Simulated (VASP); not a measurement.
Input of a VASP 6.6.1 run:

File INCAR:

```
SYSTEM = Si48H18O
PREC = Accurate
ENCUT = 520
EDIFF = 1E-6
ISMEAR = 0
SIGMA = 0.03
LREAL = Auto
LASPH = .True.
NELM = 120
ALGO = Normal
ISIF = 2
LWAVE = .False.
LCHARG = .False.
GGA = PE
IVDW = 12
NBANDS = 147
GGA_COMPAT = .False.
NELMDL = -8
```

KPOINTS

```
Automatic mesh
0
Gamma
  1 1 1
  0 0 0
```

File POSCAR:

```
Si48H18O
1.0
    7.6805940000      7.6805940000      0.0000000000
   -7.6805940000      7.6805940000      0.0000000000
    0.0000000000      0.0000000000     23.4276500000
Si H O
48 18 1
Direct
   -0.3151704152      0.3135903291      0.4096681485
   -0.1864767881     -0.3188398580      0.4100218332
    0.0518696861     -0.0507411276      0.4304861136
    0.3179297070      0.1854311008      0.4098309049
   -0.0390512114     -0.4614777841      0.4390909460
    0.2071496684     -0.2031342237      0.4229266273
    0.4595204485      0.0357793941      0.4394047632
    0.5391473628     -0.5399217821      0.4403745147
   -0.1258832976      0.3890796076      0.3769689235
   -0.1165559591     -0.1277694147      0.3781831724
    0.1276239182      0.1161927710      0.3770785375
    0.3892982105      0.3755283120      0.3776392425
    0.1143389431     -0.3737027371      0.3786190676
    0.3735979275     -0.1127502638      0.3753722204
    0.6100126501      0.1237542956      0.3780388985
    0.6235071793     -0.3898908730      0.3774928770
   -0.0008898400      0.2511940483      0.3242653446
    0.0037113666     -0.2500315080      0.3140196307
    0.2507617249     -0.0008563140      0.3121123971
    0.5002135903      0.2497543159      0.3122980751
    0.2492447850     -0.5005629773      0.3250287588
    0.5009171166     -0.2498188291      0.3242265016
    0.7486346108      0.0003866237      0.3246502744
    0.7501520716     -0.4989703270      0.3119715379
   -0.1268710467      0.1263732987      0.2648787650
   -0.1221322856     -0.3742461195      0.2572666913
    0.1239891081     -0.1236388748      0.2564555557
    0.3758476232      0.1242422136      0.2563147392
    0.1269348438     -0.6265518006      0.2644800055
    0.3730499230     -0.3735950631      0.2650540707
    0.6272065025     -0.1272042891      0.2642837416
    0.6236842489     -0.6232987318      0.2563093183
   -0.2488595934      0.2487321293      0.2025375571
   -0.2503843453     -0.2489623198      0.2024337482
   -0.0039084868      0.0036156709      0.2027778714
    0.2487035508      0.2514382351      0.2022629670
    0.0035693854     -0.5030254170      0.2029203527
    0.2513486587     -0.2513817291      0.2024911590
    0.5034573498     -0.0037547226      0.2027491020
    0.4957300829     -0.4960292785      0.2027478215
   -0.1249999675      0.3750000325      0.1455079788
   -0.1250000325     -0.1250000325      0.1455079788
    0.1250000325      0.1250000325      0.1455079788
    0.3750000325      0.3750000325      0.1455079788
    0.1249999675     -0.3750000325      0.1455079788
    0.3750000325     -0.1249999675      0.1455079788
    0.6250000325      0.1250000325      0.1455079788
    0.6250000325     -0.3749999675      0.1455079788
   -0.0483719749      0.2983720400      0.1067119835
   -0.2016280251      0.4516279600      0.1067119835
   -0.0483720400     -0.2016280251      0.1067119835
   -0.2016280251     -0.0483720400      0.1067119835
    0.2016280251      0.0483720400      0.1067119835
    0.0483720400      0.2016280251      0.1067119835
    0.4516279600      0.2983719749      0.1067119835
    0.2983719749      0.4516279600      0.1067119835
    0.2016280251     -0.4516279600      0.1067119835
    0.0483719749     -0.2983720400      0.1067119835
    0.4516279600     -0.2016280251      0.1067119835
    0.2983720400     -0.0483719749      0.1067119835
    0.7016279600      0.0483719749      0.1067119835
    0.5483720400      0.2016280251      0.1067119835
    0.7016280251     -0.4516279600      0.1067119835
    0.5483720400     -0.2983719749      0.1067119835
    0.0906011957     -0.0788890807      0.4926166730
    0.2942113592     -0.1609240119      0.5091944348
    0.2297119207     -0.2142762656      0.4945171197
```

Potentials or basis: VASP PAW PBE potentials, release 64 (Si, H, O).

Launch:

```bash
$ cat potpaw_PBE.64/Si/POTCAR potpaw_PBE.64/H/POTCAR potpaw_PBE.64/O/POTCAR > POTCAR
$ mpirun -np 1 vasp_gam > vasp.out
```

**Question.** Predict the dispersion energy per atom.

**Answer.** -0.188 eV.

**Question.** Predict the largest force.

**Answer.** 1.399 eV/Å.

Forces in eV/Å, atoms in the order of the input:
```
Si   0.003  0.001 -0.006
Si   0.020 -0.023  0.009
Si   0.302  0.028 -0.171
Si   0.025  0.034  0.001
Si   0.017  0.013 -0.021
Si   0.254  0.018  0.192
Si   0.021 -0.009 -0.021
Si  -0.006  0.003 -0.006
Si  -0.005 -0.005 -0.001
Si  -0.007 -0.020  0.066
Si  -0.010  0.043  0.041
Si  -0.007  0.005  0.003
Si   0.006  0.048  0.006
Si   0.007 -0.027 -0.019
Si  -0.008  0.009 -0.001
Si  -0.005  0.006  0.000
Si  -0.008 -0.009  0.012
Si   0.002  0.019  0.026
Si   0.001 -0.016  0.013
Si  -0.001 -0.002  0.000
Si  -0.005 -0.007 -0.003
Si   0.000  0.014 -0.006
Si  -0.002  0.011  0.018
Si  -0.002 -0.001  0.004
Si   0.006 -0.001  0.000
Si  -0.010  0.009  0.023
Si  -0.003 -0.002  0.001
Si  -0.010 -0.008  0.017
Si   0.009 -0.002  0.002
Si   0.003  0.000 -0.001
Si   0.013  0.007  0.001
Si  -0.003  0.000  0.004
Si  -0.001  0.000  0.004
Si   0.004  0.005  0.000
Si   0.004  0.001 -0.003
Si   0.002  0.000  0.001
Si  -0.006  0.002  0.010
Si   0.002  0.000  0.001
Si  -0.004  0.001  0.009
Si   0.003  0.000 -0.002
Si   0.276  0.036 -0.005
Si  -0.292  0.009 -0.105
Si  -0.299 -0.018 -0.064
Si  -0.325  0.011 -0.099
Si   0.297  0.012 -0.072
Si   0.307 -0.023 -0.074
Si   0.299 -0.030 -0.046
Si  -0.280  0.002 -0.028
H   -0.277 -0.007  0.001
H    0.255  0.017  0.088
H   -0.257  0.043  0.081
H    0.281 -0.023 -0.009
H   -0.256 -0.038  0.086
H    0.281  0.019 -0.010
H   -0.254  0.026  0.088
H    0.292 -0.020 -0.011
H   -0.287  0.022 -0.007
H    0.257 -0.024  0.081
H   -0.291 -0.022 -0.010
H    0.258  0.025  0.083
H   -0.280  0.018 -0.006
H    0.254 -0.020  0.088
H   -0.256 -0.033  0.085
H    0.289  0.039  0.003
H   -1.380 -0.113 -0.200
H    0.102  0.093  0.021
O    0.686 -0.146 -0.163
```

Caveat: the k points lie up to 0.58 Å⁻¹ apart; there is no dipole correction, which matters where the two faces differ.

Cost: the PBE+D3(BJ) single point behind this (67 atoms in its input) took 21 min of wall time on one MPI rank of virtual AMD Turin. The host was shared, so the time is rough.
